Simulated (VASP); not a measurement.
# NaTi4Pd (F-43m) in VASP: notebook, part 2 of 2

VASP 6.6.1.

**5. Relaxation of cell and atoms, PBE**

This run uses another cell than the first one, of 14.41 Å³/atom.

Input file INCAR:

```
PREC = Accurate
ENCUT = 600
EDIFF = 1E-6
ISMEAR = 0
SIGMA = 0.1
LREAL = False
LASPH = True
NELM = 100
ALGO = Normal
ISIF = 3
LWAVE = False
LCHARG = False
GGA = PE
IBRION = 2
NSW = 90
EDIFFG = -0.04
```

Input file KPOINTS:

```
Automatic mesh
0
Gamma
  4 4 4
```

Input file POSCAR:

```
NaTi4Pd
1.0
    0.0000000000      3.5099576700      3.5099576700
    3.5099576700      0.0000000000      3.5099576700
    3.5099576700      3.5099576700      0.0000000000
Na Ti Pd
1 4 1
Direct
    0.5000000000      0.5000000000      0.5000000000
    0.8761717800      0.3714846700      0.8761717800
    0.8761717800      0.8761717800      0.3714846700
    0.8761717800      0.8761717800      0.8761717800
    0.3714846700      0.8761717800      0.8761717800
    0.2500000000      0.2500000000      0.2500000000
```

Potentials or basis: VASP PAW PBE potentials, release 64 (Na_pv, Ti_sv, Pd).

Launch:

```sh
> cat potpaw_PBE.64/Na_pv/POTCAR potpaw_PBE.64/Ti_sv/POTCAR potpaw_PBE.64/Pd/POTCAR > POTCAR
> mpirun -np 1 vasp_std > vasp.out
```

OUTCAR:

```text
PREC = Accurate
   ENCUT = 600
   EDIFF = 1E-6
   ISMEAR = 0
   LREAL = False
   LASPH = True
   NELM = 100
   ISIF = 3
   GGA = PE
   IBRION = 2
   NSW = 90
   EDIFFG = -0.04

 ion  position               nearest neighbor table
   1  0.500  0.500  0.500-   6 3.04   6 3.04   6 3.04   6 3.04
   2  0.876  0.371  0.876-   3 2.46   4 2.46   5 2.46   3 2.51   4 2.51   5 2.51   6 2.91   6 2.91
                             6 2.91
   3  0.876  0.876  0.371-   2 2.46   4 2.46   5 2.46   4 2.51   2 2.51   5 2.51   6 2.91   6 2.91
                             6 2.91
   4  0.876  0.876  0.876-   2 2.46   3 2.46   5 2.46   3 2.51   2 2.51   5 2.51   6 2.91   6 2.91
                             6 2.91
   5  0.371  0.876  0.876-   2 2.46   3 2.46   4 2.46   4 2.51   3 2.51   2 2.51   6 2.91   6 2.91
                             6 2.91
   6  0.250  0.250  0.250-   2 2.91   3 2.91   5 2.91   4 2.91   4 2.91   4 2.91   2 2.91   2 2.91
                             5 2.91   3 2.91   3 2.91   5 2.91   1 3.04   1 3.04   1 3.04   1 3.04

  LATTYP: Found a face centered cubic cell.
 ALAT       =     7.0199153400

  Lattice vectors:

 A1 = (   0.0000000000,   3.5099576700,   3.5099576700)
 A2 = (   3.5099576700,   0.0000000000,   3.5099576700)
 A3 = (   3.5099576700,   3.5099576700,   0.0000000000)

[... 155 lines left out ...]

--------------------------------------- Ionic step        1  -------------------------------------------

 number of electron      65.0000008 magnetization

 Free energy of the ion-electron system (eV)
  ---------------------------------------------------
  ext. energy  EPLUGINS =         0.00000000
  ---------------------------------------------------
  free energy    TOTEN  =       -33.87342470 eV

  energy without entropy =      -33.82150083  energy(sigma->0) =      -33.84746276

------------------------ aborting loop because EDIFF is reached ----------------------------------------

  FORCE on cell =-STRESS in cart. coord.  units (eV):
  Direction    XX          YY          ZZ          XY          YZ          ZX
  --------------------------------------------------------------------------------------
  -------------------------------------------------------------------------------------
  Total       14.0321713     14.0321713     14.0321713      0.0000000      0.0000000      0.0000000
  in kB      259.9559889    259.9559889    259.9559889      0.0000000      0.0000000      0.0000000
  external PRESSURE =     259.9559889 kB  Pullay stress =       0.0000000 kB
[... 67 lines left out ...]
--------------------------------------- Ionic step        3  -------------------------------------------

 number of electron      64.9999995 magnetization

 Free energy of the ion-electron system (eV)
  ---------------------------------------------------
  ext. energy  EPLUGINS =         0.00000000
  ---------------------------------------------------
  free energy    TOTEN  =       -35.34669937 eV

  energy without entropy =      -35.28784152  energy(sigma->0) =      -35.31727044

 E-fermi :   6.6853     XC(G=0): -10.9408

 val. band max:        6.6762760906   @ k =  -0.2500   0.5000   0.2500
 cond. band min:       6.6943193304   @ k =  -0.2500   0.2500   0.0000
 fundamental gap:      0.0180432398
 Fermi energy:         6.6852773610

 k-point     1 :       0.0000    0.0000    0.0000
  band No.  band energies     occupation
      1     -49.8857      2.00000
      2     -49.6732      2.00000
      3     -49.6732      2.00000
      4     -49.6732      2.00000
      5     -26.6945      2.00000
      6     -26.3498      2.00000
[... 358 lines left out ...]
  FREE ENERGIE OF THE ION-ELECTRON SYSTEM (eV)
  ---------------------------------------------------
  free  energy   TOTEN  =       -35.3466993655 eV

  energy  without entropy=      -35.2878415209  energy(sigma->0) =      -35.31727044

 reached required accuracy - stopping structural energy minimisation
```

CONTCAR:

```text
NaTi4Pd
   1.00000000000000
     0.0000000000000000    3.7797858727738127    3.7797858727738127
     3.7797858727738127    0.0000000000000000    3.7797858727738127
     3.7797858727738127    3.7797858727738127    0.0000000000000000
  Na              Ti              Pd
     1     4     1
Direct
     0.5000000000000000    0.5000000000000000    0.5000000000000000
     0.8768543460617897    0.3694369718146319    0.8768543460617897
     0.8768543460617897    0.8768543460617897    0.3694369718146319
     0.8768543460617897    0.8768543460617897    0.8768543460617897
     0.3694369718146319    0.8768543460617897    0.8768543460617897
     0.2500000000000000    0.2500000000000000    0.2500000000000000

  0.00000000E+00  0.00000000E+00  0.00000000E+00
  0.00000000E+00  0.00000000E+00  0.00000000E+00
  0.00000000E+00  0.00000000E+00  0.00000000E+00
  0.00000000E+00  0.00000000E+00  0.00000000E+00
  0.00000000E+00  0.00000000E+00  0.00000000E+00
  0.00000000E+00  0.00000000E+00  0.00000000E+00
```

Run time: 3.4 min. Hardware: 1 thread of Intel Xeon Platinum 8259CL at 2.50GHz (Skylake/Cascade Lake), shared host; peak memory 0.26 GiB.

What came out:

```yaml
Free_energy: -35.3467 eV
Relaxed_volume: 18.00 Å³/atom
Relaxed_cell: a = 5.345 Å, b = 5.345 Å, c = 5.345 Å, α = 60.00°, β = 60.00°, γ = 60.00°
Space_group_after_relaxing_to_0.1_Å: F-43m (No. 216)
Energy_gained_by_relaxing: 245.5 meV/atom
Ionic_steps: 3
Pressure_after_relaxing: 0.1 GPa
Largest_force_after_relaxing: 0.021 eV/Å
Band_gap_on_the_k_mesh: zero (an odd number of electrons rules out a gap without spin polarisation)
```

Forces in eV/Å, atoms in the order of the input:
```
Na   0.000  0.000  0.000
Ti  -0.012  0.012 -0.012
Ti  -0.012 -0.012  0.012
Ti   0.012  0.012  0.012
Ti   0.012 -0.012 -0.012
Pd   0.000  0.000  0.000
```

The path:
| step | energy change (eV) | largest force (eV/Å) | pressure (GPa) | volume (Å³) |
| --- | --- | --- | --- | --- |
| 1 | 0.0000 | 0.2411 | 26.00 | 86.48 |
| 2 | -1.2509 | 0.0036 | -6.03 | 119.18 |
| 3 | -1.4733 | 0.0215 | 0.15 | 108.00 |

Final structure:
```cif
data_structure
_symmetry_space_group_name_H-M 'P 1'
_symmetry_Int_Tables_number 1
_cell_length_a 5.3454
_cell_length_b 5.3454
_cell_length_c 5.3454
_cell_angle_alpha 60.000
_cell_angle_beta 60.000
_cell_angle_gamma 60.000
_cell_volume 108.00
loop_
_atom_site_label
_atom_site_type_symbol
_atom_site_fract_x
_atom_site_fract_y
_atom_site_fract_z
_atom_site_occupancy
Na1 Na 0.50000 0.50000 0.50000 1
Ti1 Ti 0.87685 0.36944 0.87685 1
Ti2 Ti 0.87685 0.87685 0.36944 1
Ti3 Ti 0.87685 0.87685 0.87685 1
Ti4 Ti 0.36944 0.87685 0.87685 1
Pd1 Pd 0.25000 0.25000 0.25000 1
```

Caveat: the k points lie up to 0.36 Å⁻¹ apart in the final cell, too coarse for converged energies and pressures of a metal; the volume moved by over 15 % at a fixed basis, so the end points are rough.

**6. Overview**

```csv
task,cell,k mesh,cutoff (eV),gap on the mesh (eV),pressure (GPa),relaxed volume (Å³/atom),largest force (eV/Å)
single point,"a = 5.354 Å, angles 60.0°, 6 atoms, atomic positions A",8 × 8 × 8,520,none,-0.2,-,0.01
relaxation of cell and atoms,"relaxed from a = 5.351 Å, angles 60.0°, 6 atoms, atomic positions B",8 × 8 × 8,600,none,0.0,18.04,-
single point,"a = 5.351 Å, angles 60.0°, 6 atoms, atomic positions B",4 × 4 × 4,520,none,-0.1,-,0.02
relaxation of cell and atoms,"relaxed from a = 4.964 Å, angles 60.0°, 6 atoms, atomic positions C",4 × 4 × 4,600,none,0.1,18.00,0.02
```

Alike in all rows: level PBE; potentials or basis VASP PAW PBE potentials, release 64 (Na_pv, Ti_sv, Pd); no spin polarisation; smearing gaussian 0.1 eV.

Caveats: some runs use coarse meshes; the volume moved by over 15 % at a fixed basis, so the end points are rough (at least some runs).

Total energies depend on the potentials used, so only differences within one code and one set of settings carry meaning.
